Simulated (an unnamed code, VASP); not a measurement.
## Si2Ge3: VASP beside the unnamed code

```xyz
5
Lattice="4.3064 0.0000 0.0000 -2.1532 3.7294 0.0000 0.0000 0.0000 6.2593" Properties=species:S:1:pos:R:3 pbc="T T T"
Si    0.0000    0.0000    0.0000
Si    0.0000    0.0000    3.1296
Ge    2.1532    0.0000    0.0000
Ge   -1.0766    1.8647    0.0000
Ge    1.0766    1.8647    0.0000
```

Alike in both runs: task relaxation of cell and atoms; functional PBE; k mesh 6 × 6 × 4; occupations gaussian, width 0.1 eV; no spin polarisation.

```csv
,VASP,unnamed code
version,VASP 6.6.1,unnamed code
potentials or method,"VASP PAW PBE potentials, release 64 (Si, Ge_d), cutoff 600 eV","scalar-relativistic, plane waves, PAW"
valence electrons in the cell,50,50
```

VASP gave:

* gap on the k mesh at the Fermi level, each at its own relaxed structure (eV): none
* relaxed volume (Å³/atom): 24.40
* relaxed cell length with the largest relative difference (Å): 4.702

Question: What did the unnamed code give for the same quantities?

Answer: gap on the k mesh at the Fermi level, each at its own relaxed structure (eV): none; relaxed volume (Å³/atom): 24.55; relaxed cell length with the largest relative difference (Å): 4.716.

A gap of «none» marks a metal or a gap that the smearing closes.

Noted on VASP's run: the volume moved by over 15 %.

How long it took:

- unnamed code: 52 s of wall time on 1 thread of an Arm Neoverse V2, started by `dft run input.yaml --threads 1 --pin off --max-ram 2560MiB --backend cpu --events-out ev --progress --plain --runs-dir out`.

Each run was timed once on a shared host, so it is rough. The unnamed code's time covers its whole relaxation, of 15 steps. The unnamed code was a development build. These times show the scale of the cost.
